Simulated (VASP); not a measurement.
# PbO (P6_3/mmc) in VASP: further runs, part 2 of 2

VASP 6.6.1. The steps go on from the part before.

### Step 3. Single point, PBEsol

INCAR

```
SYSTEM = PbO
PREC = Accurate
ENCUT = 600
EDIFF = 1E-6
ISMEAR = -1
SIGMA = 0.02
LREAL = .FALSE.
LASPH = .TRUE.
NELM = 120
ALGO = Normal
ISIF = 2
LWAVE = .FALSE.
LCHARG = .FALSE.
GGA = PS
NBANDS = 28
GGA_COMPAT = .FALSE.
```

KPOINTS

```
regular mesh
0
G
  3 3 3
  0 0 0
```

POSCAR

```
PbO
1.0
    3.5664584724      0.0000000000      0.0000000000
   -1.7832292362      3.0886436387      0.0000000000
    0.0000000000      0.0000000000      6.4701096501
Pb O
2 2
Direct
    0.0000000000      0.0000000000      0.0000000000
    0.0000000000      0.0000000000      0.5000000000
    0.3333333333      0.6666666667      0.2500000000
    0.6666666667      0.3333333333      0.7500000000
```

Potentials or basis: VASP PAW PBE potentials, release 64 (Pb_d, O).

Started as:

```bash
> cat potpaw_PBE.64/Pb_d/POTCAR potpaw_PBE.64/O/POTCAR > POTCAR
> mpirun -np 1 vasp_std > vasp.out
```

OUTCAR:

```text
SYSTEM = PbO
   PREC = Accurate
   ENCUT = 600
   EDIFF = 1E-6
   ISMEAR = -1
   LREAL = .FALSE.
   LASPH = .TRUE.
   NELM = 120
   ISIF = 2
   GGA = PS

 ion  position               nearest neighbor table
   1  0.000  0.000  0.000-   3 2.62   4 2.62   4 2.62   3 2.62   4 2.62   3 2.62   2 3.24   2 3.24

   2  0.000  0.000  0.500-   3 2.62   4 2.62   4 2.62   3 2.62   4 2.62   3 2.62   1 3.24   1 3.24

   3  0.333  0.667  0.250-   1 2.62   2 2.62   1 2.62   2 2.62   1 2.62   2 2.62
   4  0.667  0.333  0.750-   1 2.62   2 2.62   1 2.62   2 2.62   1 2.62   2 2.62

  LATTYP: Found a hexagonal cell.
 ALAT       =     3.5664584724
 C/A-ratio  =     1.8141553309

  Lattice vectors:

 A1 = (   3.5664584724,   0.0000000000,   0.0000000000)
 A2 = (  -1.7832292362,   3.0886436387,   0.0000000000)
 A3 = (   0.0000000000,   0.0000000000,   6.4701096501)

Analysis of symmetry for initial positions (statically):
=====================================================================
 Subroutine PRICEL returns:
 Original cell was already a primitive cell.

 Routine SETGRP: Setting up the symmetry group for a
 hexagonal supercell.

 Subroutine GETGRP returns: Found 24 space group operations
 (whereof 12 operations were pure point group operations)
 out of a pool of 24 trial point group operations.

The static configuration has the point symmetry D_3d.
 The point group associated with its full space group is D_6h.

Analysis of symmetry for dynamics (positions and initial velocities):
=====================================================================
 Subroutine PRICEL returns:
 Original cell was already a primitive cell.

 Routine SETGRP: Setting up the symmetry group for a
 hexagonal supercell.

 Subroutine GETGRP returns: Found 24 space group operations
 (whereof 12 operations were pure point group operations)
[... 103 lines left out ...]
   ISMEAR =    -1;   SIGMA  =   0.02  broadening in eV -4-tet -1-fermi 0-gaus
   EFERMI_NEDOS =   21; number of points for ismear=-14 and -15
   IALGO  =     38    algorithm
   IMIX   =      4    mixing-type and parameters
     AMIX     =   0.40;   BMIX     =  1.00
     AMIX_MAG =   1.60;   BMIX_MAG =  1.00
  volume/ion in A,a.u.               =      17.82       120.24
  Fermi-wavevector in a.u.,A,eV,Ry     =   1.350380  2.551848 24.810575  1.823526
  Thomas-Fermi vector in A             =   2.477889
   LORBIT       =      0    0 simple, 1 ext, 2 COOP (PROOUT), +10 PAW based schemes
   GGA     = PS    functional components
   LHFCALC =     F    Hartree Fock is set to
   AEXX    =    0.0000 exact exchange contribution
   IVDW    =     0    specifies the selected vdW correction
   LEPSILON=     F    determine dielectric tensor
   LRPA    =     F    only Hartree local field effects (RPA)
 non-spin polarized calculation
  energy-cutoff  :      600.00
  volume of cell :       71.27
 maximum number of plane-waves:      2403
   NGX = 15   NGY = 15   NGZ = 25

 number of electron      40.0000002 magnetization

 Free energy of the ion-electron system (eV)
  ---------------------------------------------------
  ext. energy  EPLUGINS =         0.00000000
  ---------------------------------------------------
  free energy    TOTEN  =       -21.81407993 eV

  energy without entropy =      -21.81406428  energy(sigma->0) =      -21.81407211

 E-fermi :   6.6953     XC(G=0): -10.8612

 val. band max:        6.5332012563   @ k =   0.3333   0.3333   0.0000
 cond. band min:       6.8435896271   @ k =   0.0000   0.0000   0.0000
 fundamental gap:      0.3103883708
 Fermi energy:         6.6953299115

 k-point     1 :       0.0000    0.0000    0.0000
  band No.  band energies     occupation
      1     -11.2919      2.00000
      2     -10.6733      2.00000
      3     -10.3496      2.00000
      4     -10.1326      2.00000
      5     -10.1326      2.00000
      6     -10.0938      2.00000
[... 175 lines left out ...]
     27      16.9967      0.00000
     28      16.9967      0.00000

------------------------ aborting loop because EDIFF is reached ----------------------------------------

  FORCE on cell =-STRESS in cart. coord.  units (eV):
  Direction    XX          YY          ZZ          XY          YZ          ZX
  --------------------------------------------------------------------------------------
  -------------------------------------------------------------------------------------
  Total       -0.4009112     -0.4009112     -1.9820554      0.0000000      0.0000000      0.0000000
  in kB       -9.0124342     -9.0124342    -44.5563656      0.0000000      0.0000000      0.0000000
  external PRESSURE =     -20.8604113 kB  Pullay stress =       0.0000000 kB

 VOLUME and BASIS-vectors are now :
 -----------------------------------------------------------------------------
  energy-cutoff  :      600.00
  volume of cell :       71.27
      direct lattice vectors                 reciprocal lattice vectors
     3.566458472  0.000000000  0.000000000     0.280390199  0.161883357  0.000000000
    -1.783229236  3.088643639  0.000000000     0.000000000  0.323766713  0.000000000
     0.000000000  0.000000000  6.470109650     0.000000000  0.000000000  0.154556886

 POSITION                                       TOTAL-FORCE (eV/Angst)
 -----------------------------------------------------------------------------------
      0.00000      0.00000      0.00000        -0.000000      0.000000      0.000000
      0.00000      0.00000      3.23505        -0.000000      0.000000      0.000000
     -0.00000      2.05910      1.61753         0.000000     -0.000000     -0.000000
      1.78323      1.02955      4.85258        -0.000000      0.000000     -0.000000
 -----------------------------------------------------------------------------------
    total drift:                                0.000000     -0.000000      0.000000

  FREE ENERGIE OF THE ION-ELECTRON SYSTEM (eV)
  ---------------------------------------------------
  free  energy   TOTEN  =       -21.8140799309 eV

  energy  without entropy=      -21.8140642797  energy(sigma->0) =      -21.81407211
```

OSZICAR:

```text
N       E                     dE             d eps       ncg     rms          rms(c)
DAV:   1     0.493915279311E+03    0.49392E+03   -0.21404E+04   336   0.192E+03
DAV:   2     0.381114763780E+02   -0.45580E+03   -0.43913E+03   344   0.481E+02
DAV:   3    -0.228286712295E+02   -0.60940E+02   -0.59613E+02   416   0.189E+02
DAV:   4    -0.255778170168E+02   -0.27491E+01   -0.27372E+01   400   0.413E+01
DAV:   5    -0.256553409054E+02   -0.77524E-01   -0.77518E-01   396   0.714E+00    0.111E+01
DAV:   6    -0.224171562866E+02    0.32382E+01   -0.22965E+01   476   0.323E+01    0.703E+00
DAV:   7    -0.218580977545E+02    0.55906E+00   -0.33704E+00   428   0.136E+01    0.236E+00
DAV:   8    -0.218677182500E+02   -0.96205E-02   -0.10499E+00   372   0.680E+00    0.209E+00
DAV:   9    -0.218139633411E+02    0.53755E-01   -0.12895E-01   348   0.236E+00    0.315E-01
DAV:  10    -0.218144938995E+02   -0.53056E-03   -0.13572E-02   400   0.696E-01    0.184E-01
DAV:  11    -0.218140623524E+02    0.43155E-03   -0.19295E-03   448   0.318E-01    0.212E-02
DAV:  12    -0.218140799349E+02   -0.17582E-04   -0.13422E-04   408   0.805E-02    0.962E-03
DAV:  13    -0.218140799309E+02    0.40163E-08   -0.46188E-06   388   0.163E-02
   1 F= -.21814080E+02 E0= -.21814072E+02  d E =-.156512E-04
```

stdout:

```text
POSCAR found type information on POSCAR PbO
 POSCAR found :  2 types and       4 ions
 scaLAPACK will be used
 -----------------------------------------------------------------------------
|                                                                             |
|                                                                             |
|     You enforced a specific xc type in the INCAR file but a different       |
|     I HOPE YOU KNOW WHAT YOU ARE DOING!                                     |
|                                                                             |
 -----------------------------------------------------------------------------

 LDA part: xc-table for (Slater+PW92), standard interpolation
 POSCAR, INCAR and KPOINTS ok, starting setup
 FFT: planning ... GRIDC
 FFT: planning ... GRID_SOFT
 FFT: planning ... GRID
 WAVECAR not read
 entering main loop
```

It took 26 s on 1 thread of Intel Xeon (Emerald Rapids), shared host; peak memory 0.2 GiB.

What came out:

```yaml
Free_energy: -21.8141 eV
Pressure: -2.1 GPa
Band_gap_on_the_k_mesh: 0.31 eV (least direct gap 0.65 eV)
```

Caveat: the k points lie up to 0.68 Å⁻¹ apart; the PAW data sets were made with another functional, which shifts forces and pressure a little; spin-orbit coupling is left out, which moves the levels of the heavy elements.

The gap in the log of VASP goes by the Fermi energy; the results here count the filled bands.